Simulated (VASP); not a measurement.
**SnGe5: single point with PBE**

Crystal: SnGe5.

```
Ge Sn
1.0
     4.19841    0.00000    0.00000
    -2.09921    3.63593    0.00000
     0.00000    0.00000   10.21380
Ge Sn
5 1
Direct
  0.00000 0.00000 0.98629
  0.66667 0.33333 0.66583
  0.33333 0.66667 0.34695
  0.66667 0.33333 0.91089
  0.33333 0.66667 0.59070
  0.00000 0.00000 0.24934
```

* Program: VASP 6.6.1
* Task: single point
* Functional: PBE
* Potentials or basis: VASP PAW PBE potentials, release 64 (Ge_d, Sn_d)
* Cutoff: 520 eV
* k mesh: 6 × 6 × 2
* Occupations: fermi-dirac, width 0.02 eV
* Spin: no spin polarisation

The pressure is 0.0 GPa. The band gap on the k mesh is zero (bands 42 and 43 overlap by 0.19 eV).

Forces in eV/Å, atoms in the order of the input:
```
Ge   0.000  0.000  0.002
Ge   0.000  0.000  0.000
Ge   0.000  0.000 -0.002
Ge   0.000  0.000  0.000
Ge   0.000  0.000 -0.002
Sn   0.000  0.000  0.002
```

Levels at points of the mesh, in eV from the Fermi level:
```tsv
k point	band 40	band 41	band 42	band 43	band 44	band 45
(0.00, 0.00, 0.00)	-0.84	-0.31	0.17	0.24	0.24	0.88
(0.50, 0.00, 0.00)	-2.56	-1.81	-1.42	0.79	0.96	1.32
(0.00, 0.00, 0.50)	-0.60	-0.28	-0.03	-0.03	0.22	1.42
(0.50, 0.00, 0.50)	-2.23	-1.13	-1.08	0.04	0.91	1.41
```

Wall time 77 s on 1 thread of Oxide Virtual Turin-like Processor, with other jobs on the host, peak memory 0.27 GiB.

Caveat: semilocal functionals underestimate gaps, and a narrow one can read as zero; spin-orbit coupling is left out, which moves the levels of the heavy elements.
